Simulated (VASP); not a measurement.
# PtSe2 (P-3m1) in VASP: further runs

The runs below take PtSe2 through single point, relaxation of cell and atoms, with r2SCAN, PBE+D3(BJ).

Everything below comes from runs of VASP 6.6.1. Logs are shortened: lines on timing, memory, paths and dates and some standing lists are left out, and cuts for length are marked.

**1. The cell of the first run**

Symmetry: P-3m1, No. 164, trigonal system. Conventional cell: a = 3.729 Å, b = 3.729 Å, c = 5.277 Å, α = 90.00°, β = 90.00°, γ = 120.00°. Pt (site symmetry -3m) has 6 Se at 2.51 Å within 3.3 Å. Se (site symmetry 3m) has 3 Pt at 2.51 Å and 6 Se at 3.37 to 3.44 Å within 3.5 Å.

**2. Single point, r2SCAN**

The input, POSCAR:

```
PtSe2
1.0
    3.7286604218      0.0000000000      0.0000000000
   -1.8643302109      3.2291146474      0.0000000000
    0.0000000000      0.0000000000      5.2770285205
Pt Se
1 2
Direct
    0.0000000000      0.0000000000      0.0000000000
    0.3333333333      0.6666666667      0.2462224555
    0.6666666667      0.3333333333      0.7537775445
```

The input, INCAR.step1:

```
SYSTEM = PtSe2
PREC = Accurate ; ENCUT = 520
ISMEAR = -1 ; SIGMA = 0.02
LREAL = .FALSE. ; LASPH = .TRUE.
NELM = 80 ; NBANDS = 18
GGA = PE ; ALGO = Normal
EDIFF = 1E-4 ; LWAVE = .TRUE.
LCHARG = .FALSE.
```

The input, INCAR.step2:

```
SYSTEM = PtSe2
PREC = Accurate ; ENCUT = 520
EDIFF = 1E-6 ; ISMEAR = -1
SIGMA = 0.02 ; LREAL = .FALSE.
LASPH = .TRUE. ; NELM = 80
ALGO = Normal ; ISIF = 2
LWAVE = .FALSE. ; LCHARG = .TRUE.
METAGGA = R2SCAN ; LMIXTAU = .TRUE.
LELF = .TRUE. ; LVHAR = .TRUE.
NBANDS = 18 ; ISTART = 1
```

The input, KPOINTS:

```
regular mesh
0
G
  12 12 6
  0 0 0
```

Potentials or basis: VASP PAW PBE potentials, release 64 (Pt, Se).

Command:

```bash
$ cat potpaw_PBE.64/Pt/POTCAR potpaw_PBE.64/Se/POTCAR > POTCAR
$ cp INCAR.step1 INCAR
$ mpirun -np 1 vasp_std > vasp.out
$ cp INCAR.step2 INCAR
$ mpirun -np 1 vasp_std > vasp.out
```

OUTCAR:

```text
SYSTEM = PtSe2
   PREC = Accurate
   ENCUT = 520
   EDIFF = 1E-6
   ISMEAR = -1
   LREAL = .FALSE.
   LASPH = .TRUE.
   NELM = 80
   ISIF = 2
   METAGGA = R2SCAN
   ISTART = 1

 ion  position               nearest neighbor table
   1  0.000  0.000  0.000-   2 2.51   3 2.51   3 2.51   2 2.51   3 2.51   2 2.51
   2  0.333  0.667  0.246-   1 2.51   1 2.51   1 2.51
   3  0.667  0.333  0.754-   1 2.51   1 2.51   1 2.51

  LATTYP: Found a hexagonal cell.
 ALAT       =     3.7286604218
 C/A-ratio  =     1.4152612262

  Lattice vectors:

 A1 = (   3.7286604218,   0.0000000000,   0.0000000000)
 A2 = (  -1.8643302109,   3.2291146474,   0.0000000000)
 A3 = (   0.0000000000,   0.0000000000,   5.2770285205)

Analysis of symmetry for initial positions (statically):
=====================================================================
 Subroutine PRICEL returns:
 Original cell was already a primitive cell.

 Routine SETGRP: Setting up the symmetry group for a
 hexagonal supercell.

 Subroutine GETGRP returns: Found 12 space group operations
 (whereof 12 operations were pure point group operations)
 out of a pool of 24 trial point group operations.

The static configuration has the point symmetry D_3d.

Analysis of symmetry for dynamics (positions and initial velocities):
=====================================================================
 Subroutine PRICEL returns:
 Original cell was already a primitive cell.

 Routine SETGRP: Setting up the symmetry group for a
 hexagonal supercell.

 Subroutine GETGRP returns: Found 12 space group operations
 (whereof 12 operations were pure point group operations)
 out of a pool of 24 trial point group operations.

The dynamic configuration has the point symmetry D_3d.

 Subroutine INISYM returns: Found 12 space group operations
 (whereof 12 operations are pure point group operations),
 and found     1 'primitive' translations

----------------------------------------------------------------------------------------

                                     Primitive cell

  volume of cell :      63.5369

  direct lattice vectors                    reciprocal lattice vectors
     3.728660422  0.000000000  0.000000000     0.268192833  0.154841204  0.000000000
    -1.864330211  3.229114647  0.000000000     0.000000000  0.309682408  0.000000000
     0.000000000  0.000000000  5.277028521     0.000000000  0.000000000  0.189500587

  length of vectors
     3.728660422  3.728660422  5.277028521     0.309682408  0.309682408  0.189500587

  position of ions in fractional coordinates (direct lattice)
     0.000000000  0.000000000  0.000000000
     0.333333333  0.666666667  0.246222456
     0.666666667  0.333333333  0.753777544

  ion indices of the primitive-cell ions
   primitive index   ion index
                 1           1
                 2           2
                 3           3

----------------------------------------------------------------------------------------

 KPOINTS: regular mesh

Automatic generation of k-mesh.
 Grid dimensions read from file:
 generate k-points for:   12   12    6

 Generating k-lattice:

  Cartesian coordinates                     Fractional coordinates (reciprocal lattice)
     0.022349403  0.012903434  0.000000000     0.083333333  0.000000000  0.000000000
     0.000000000  0.025806867  0.000000000     0.000000000  0.083333333  0.000000000
     0.000000000  0.000000000  0.031583431     0.000000000  0.000000000  0.166666667

  Length of vectors
     0.025806867  0.025806867  0.031583431

  Shift w.r.t. Gamma in fractional coordinates (k-lattice)
     0.000000000  0.000000000  0.000000000

 Subroutine IBZKPT returns following result:
 ===========================================

 Found    100 irreducible k-points:

 Following reciprocal coordinates:
            Coordinates               Weight
  0.000000  0.000000  0.000000      1.000000
  0.083333 -0.000000  0.000000      6.000000
  0.166667 -0.000000  0.000000      6.000000
  0.250000 -0.000000  0.000000      6.000000
  0.333333 -0.000000  0.000000      6.000000
  0.416667 -0.000000  0.000000      6.000000
[... 16 lines left out ...]
  0.166667 -0.000000  0.166667      6.000000
  0.000000  0.166667  0.166667      6.000000
 [... further k-points ...]
   k-points           NKPTS =    100   k-points in BZ     NKDIM =    100   number of bands    NBANDS=     18
   number of dos      NEDOS =    301   number of ions     NIONS =      3
   total plane-waves  NPLWV =  31360
   dimension x,y,z NGX =    28 NGY =   28 NGZ =   40
   dimension x,y,z NGXF=    56 NGYF=   56 NGZF=   80
   ions per type =               1   2
   NGX,Y,Z   is equivalent  to a cutoff of  12.48, 12.48, 12.60 a.u.
   NGXF,Y,Z  is equivalent  to a cutoff of  24.97, 24.97, 25.20 a.u.
 SYSTEM =  PtSe2
   PREC   = accura    normal or accurate (medium, high low for compatibility)
   ISTART =      1    job   : 0-new  1-cont  2-samecut
   ICHARG =      0    charge: 1-file 2-atom 10-const
   ISPIN  =      1    spin polarized calculation?
   LNONCOLLINEAR =      F non collinear calculations
   LSORBIT =      F    spin-orbit coupling
   LASPH  =      T    aspherical Exc in radial PAW
   ENCUT  =  520.0 eV  38.22 Ry    6.18 a.u.   6.93  6.93  9.81*2*pi/ulx,y,z
   NELM   =     80;   NELMIN=  2; NELMDL=  0     # of ELM steps
   EDIFF  = 0.1E-05   stopping-criterion for ELM
   LREAL  =      F    real-space projection
   EDIFFG = 0.1E-04   stopping-criterion for IOM
   NSW    =      0    number of steps for IOM
   IBRION =     -1    ionic relax: 0-MD 1-quasi-New 2-CG
   NFREE  =      0    steps in history (QN), initial steepest desc. (CG)
   ISIF   =      2    stress and relaxation
   ISYM   =      2    0-nonsym 1-usesym 2-fastsym
   POTIM  = 0.5000    time-step for ionic-motion
   TEBEG  =    0.0;   TEEND  =   0.0 temperature during run
   PSTRESS=    0.0 pullay stress
   NELECT =      22.0000    total number of electrons
   NUPDOWN=      -1.0000    fix difference up-down
   EMIN   =  10.00;   EMAX   =-10.00  energy-range for DOS
   EFERMI =   0.00;   METHOD = LEGACY
   ISMEAR =    -1;   SIGMA  =   0.02  broadening in eV -4-tet -1-fermi 0-gaus
   EFERMI_NEDOS =   21; number of points for ismear=-14 and -15
   IALGO  =     38    algorithm
   IMIX   =      4    mixing-type and parameters
     AMIX     =   0.40;   BMIX     =  1.00
     AMIX_MAG =   1.60;   BMIX_MAG =  1.00
  volume/ion in A,a.u.               =      21.18       142.92
  Fermi-wavevector in a.u.,A,eV,Ry     =   1.149583  2.172398 17.980670  1.321542
  Thomas-Fermi vector in A             =   2.286252
   LORBIT       =      0    0 simple, 1 ext, 2 COOP (PROOUT), +10 PAW based schemes
   METAGGA = R2SCAN    functional components
   LHFCALC =     F    Hartree Fock is set to
   AEXX    =    0.0000 exact exchange contribution
   IVDW    =     0    specifies the selected vdW correction
   LEPSILON=     F    determine dielectric tensor
   LRPA    =     F    only Hartree local field effects (RPA)
 non-spin polarized calculation
  energy-cutoff  :      520.00
  volume of cell :       63.54
 maximum number of plane-waves:      1728
   NGX = 13   NGY = 13   NGZ = 19

 number of electron      21.9999999 magnetization

 Free energy of the ion-electron system (eV)
  ---------------------------------------------------
  ext. energy  EPLUGINS =         0.00000000
  ---------------------------------------------------
  free energy    TOTEN  =       -81.47197891 eV

  energy without entropy =      -81.47170133  energy(sigma->0) =      -81.47184012

 E-fermi :   5.8617     XC(G=0): -11.0027

 val. band max:        5.8077035377   @ k =   0.0833  -0.0000   0.0000
 cond. band min:       5.8939073147   @ k =   0.0000   0.2500   0.3333
 fundamental gap:      0.0862037770
 Fermi energy:         5.8617309987

 k-point     1 :       0.0000    0.0000    0.0000
  band No.  band energies     occupation
      1     -10.2424      2.00000
      2      -7.6580      2.00000
      3      -1.4395      2.00000
      4      -0.7269      2.00000
      5      -0.7269      2.00000
      6       1.6453      2.00000
[... 10 lines left out ...]
     17      13.5877      0.00000
     18      18.1578      0.00000

 k-point     2 :       0.0833   -0.0000    0.0000
  band No.  band energies     occupation
      1     -10.1632      2.00000
      2      -7.6847      2.00000
      3      -1.3457      2.00000
      4      -0.6843      2.00000
      5      -0.6765      2.00000
      6       1.5466      2.00000
[... 10 lines left out ...]
     17      13.8551      0.00000
     18      16.8947      0.00000

 k-point     3 :       0.1667   -0.0000    0.0000
  band No.  band energies     occupation
      1      -9.9340      2.00000
      2      -7.7595      2.00000
      3      -1.0815      2.00000
      4      -0.5483      2.00000
      5      -0.5389      2.00000
      6       1.1700      2.00000
[... 10 lines left out ...]
     17      14.4814      0.00000
     18      15.3689      0.00000

 k-point     4 :       0.2500   -0.0000    0.0000
  band No.  band energies     occupation
      1      -9.5825      2.00000
      2      -7.8698      2.00000
      3      -0.7558      2.00000
      4      -0.3596      2.00000
      5      -0.2739      2.00000
      6       0.4693      2.00000
[... 375 lines left out ...]
      4      -0.6804      2.00000
      5      -0.6031      2.00000
      6       1.5241      2.00000
[... 10 lines left out ...]
     17      14.0309      0.00000
     18      15.9172      0.00000

 k-point    23 :       0.1667   -0.0000    0.1667
  band No.  band energies     occupation
      1      -9.8459      2.00000
      2      -7.9311      2.00000
      3      -0.9567      2.00000
      4      -0.5064      2.00000
      5      -0.4479      2.00000
      6       1.2112      2.00000
[... 10 lines left out ...]
     17      13.9944      0.00000
     18      14.9187      0.00000

 k-point    24 :       0.0000    0.1667    0.1667
  band No.  band energies     occupation
      1      -9.8546      2.00000
      2      -7.9080      2.00000
      3      -1.0951      2.00000
      4      -0.5604      2.00000
      5      -0.3117      2.00000
      6       1.0807      2.00000
[... 10 lines left out ...]
     17      14.6963      0.00000
     18      14.9507      0.00000

 [... further k-points ...]

------------------------ aborting loop because EDIFF is reached ----------------------------------------

  FORCE on cell =-STRESS in cart. coord.  units (eV):
  Direction    XX          YY          ZZ          XY          YZ          ZX
  --------------------------------------------------------------------------------------
  -------------------------------------------------------------------------------------
  Total        0.5639498      0.5639498      0.5645031      0.0000000      0.0000000      0.0000000
  in kB       14.2208416     14.2208416     14.2347933      0.0000000      0.0000000      0.0000000
  external PRESSURE =      14.2254922 kB  Pullay stress =       0.0000000 kB

 VOLUME and BASIS-vectors are now :
 -----------------------------------------------------------------------------
  energy-cutoff  :      520.00
  volume of cell :       63.54
      direct lattice vectors                 reciprocal lattice vectors
     3.728660422  0.000000000  0.000000000     0.268192833  0.154841204  0.000000000
    -1.864330211  3.229114647  0.000000000     0.000000000  0.309682408  0.000000000
     0.000000000  0.000000000  5.277028521     0.000000000  0.000000000  0.189500587

 POSITION                                       TOTAL-FORCE (eV/Angst)
 -----------------------------------------------------------------------------------
      0.00000      0.00000      0.00000         0.000000      0.000000      0.000000
     -0.00000      2.15274      1.29932         0.000000      0.000000     -0.018871
      1.86433      1.07637      3.97771        -0.000000     -0.000000      0.018871
 -----------------------------------------------------------------------------------
    total drift:                               -0.000000      0.000000      0.000000

  FREE ENERGIE OF THE ION-ELECTRON SYSTEM (eV)
  ---------------------------------------------------
  free  energy   TOTEN  =       -81.4719789084 eV

  energy  without entropy=      -81.4717013307  energy(sigma->0) =      -81.47184012
```

Run time: 3.9 min. Hardware: 1 thread of AMD EPYC 9R45 (Zen 5), shared host; peak memory 0.23 GiB.

What came out:

| Item | Value |
| --- | --- |
| Free energy | -81.4720 eV |
| Pressure | 1.4 GPa |
| Largest force | 0.019 eV/Å |
| Band gap on the k mesh | zero (bands 11 and 12 overlap by 0.05 eV) |

Forces on the atoms (eV/Å):
```
Pt   0.000  0.000  0.000
Se   0.000  0.000 -0.019
Se   0.000  0.000  0.019
```

Caveat: the PAW data sets were made with another functional, which shifts forces and pressure a little; spin-orbit coupling is left out, which moves the levels of the heavy elements.

**3. Relaxation of cell and atoms, PBE+D3(BJ)**

This run uses another cell than the first one, of 20.27 Å³/atom.

The input, INCAR:

```
SYSTEM = PtSe2
PREC = Accurate ; ENCUT = 600
EDIFF = 1E-7 ; ISMEAR = -1
SIGMA = 0.02 ; LREAL = .False.
LASPH = .True. ; NELM = 80
ALGO = Normal ; ISIF = 3
LWAVE = .False. ; LCHARG = .False.
GGA = PE ; IVDW = 12
IBRION = 2 ; NSW = 80
EDIFFG = -0.005
```

The input, KPOINTS:

```
Automatic mesh
0
Gamma
  12 12 4
  0 0 0
```

The input, POSCAR:

```
PtSe2
1.0
    3.7240000000      0.0000000000      0.0000000000
   -1.8620000000      3.2250786037      0.0000000000
    0.0000000000      0.0000000000      5.0620000000
Pt Se
1 2
Direct
    0.0000000000      0.0000000000      0.0000000000
    0.3333333333      0.6666666667      0.2500000000
    0.6666666667      0.3333333333      0.7500000000
```

Potentials or basis: VASP PAW PBE potentials, release 64 (Pt, Se).

Command:

```bash
$ cat potpaw_PBE.64/Pt/POTCAR potpaw_PBE.64/Se/POTCAR > POTCAR
$ mpirun -np 1 vasp_std > vasp.out
```

Run time: 7.1 min. Hardware: 1 thread of AMD EPYC 9R45 (Zen 5), shared host; peak memory 0.23 GiB.

Results (log left out):

| Item | Value |
| --- | --- |
| Free energy | -15.6646 eV |
| Relaxed volume | 19.81 Å³/atom |
| Relaxed cell | a = 3.771 Å, b = 3.771 Å, c = 4.824 Å, α = 90.00°, β = 90.00°, γ = 120.00° |
| Space group after relaxing (to 0.1 Å) | P-3m1 (No. 164) |
| Energy gained by relaxing | 16.1 meV/atom |
| Ionic steps | 22 |
| Pressure after relaxing | 0.0 GPa |
| Band gap on the k mesh | zero (bands 11 and 12 overlap by 0.82 eV) |
| Dispersion energy per atom | -0.490 eV |

The path:
```csv
step,energy change (eV),largest force (eV/Å),pressure (GPa),volume (Å³)
1,0.0000,0.5806,3.49,60.80
2,0.0319,0.3957,-5.78,64.76
3,-0.0231,0.1645,-0.52,62.30
4,-0.0231,0.1722,-0.44,62.27
5,-0.0275,0.1536,-0.39,61.94
6,-0.0383,0.0854,-0.17,60.93
7,-0.0441,0.0949,0.64,58.94
8,-0.0451,0.0266,0.34,59.59
9,-0.0456,0.1479,-1.22,59.83
10,-0.0469,0.0927,-0.52,59.72
11,-0.0480,0.0161,0.21,59.17
12,-0.0482,0.0163,-0.01,59.34
13,-0.0482,0.0177,-0.02,59.34
14,-0.0482,0.0078,0.05,59.35
15,-0.0482,0.0067,0.06,59.35
16,-0.0482,0.0057,0.01,59.40
17,-0.0482,0.0054,-0.02,59.42
18,-0.0482,0.0056,-0.02,59.42
19,-0.0482,0.0057,-0.01,59.41
20,-0.0482,0.0055,-0.01,59.42
21,-0.0482,0.0055,-0.01,59.42
22,-0.0482,0.0009,0.01,59.42
```

Final structure:
```
Pt Se
1.0
     3.77132    0.00000    0.00000
    -1.88566    3.26606    0.00000
     0.00000    0.00000    4.82368
Pt Se
1 2
Cartesian
  3.7713 0.0000 0.0000
  0.0000 2.1774 1.2800
  1.8857 1.0887 3.5437
```

Levels at points of the mesh, in eV from the Fermi level:
| k point | band 7 | band 8 | band 9 | band 10 | band 11 | band 12 | band 13 | band 14 | band 15 |
| --- | --- | --- | --- | --- | --- | --- | --- | --- | --- |
| (0.00, 0.00, 0.00) | -3.81 | -2.49 | -1.02 | -1.02 | 0.77 | 1.06 | 1.06 | 3.35 | 4.09 |
| (0.50, 0.00, 0.00) | -3.72 | -3.72 | -3.33 | -3.27 | -2.93 | 0.49 | 2.48 | 5.01 | 6.11 |
| (0.00, 0.00, 0.50) | -3.86 | -2.91 | -1.73 | -1.73 | -1.72 | 2.31 | 2.31 | 4.98 | 6.51 |
| (0.50, 0.00, 0.50) | -3.38 | -3.36 | -3.09 | -2.60 | -1.11 | 0.60 | 1.45 | 4.91 | 4.91 |

Caveat: spin-orbit coupling is left out, which moves the levels of the heavy elements.

The gap in the log of VASP goes by the Fermi energy; the results here count the filled bands.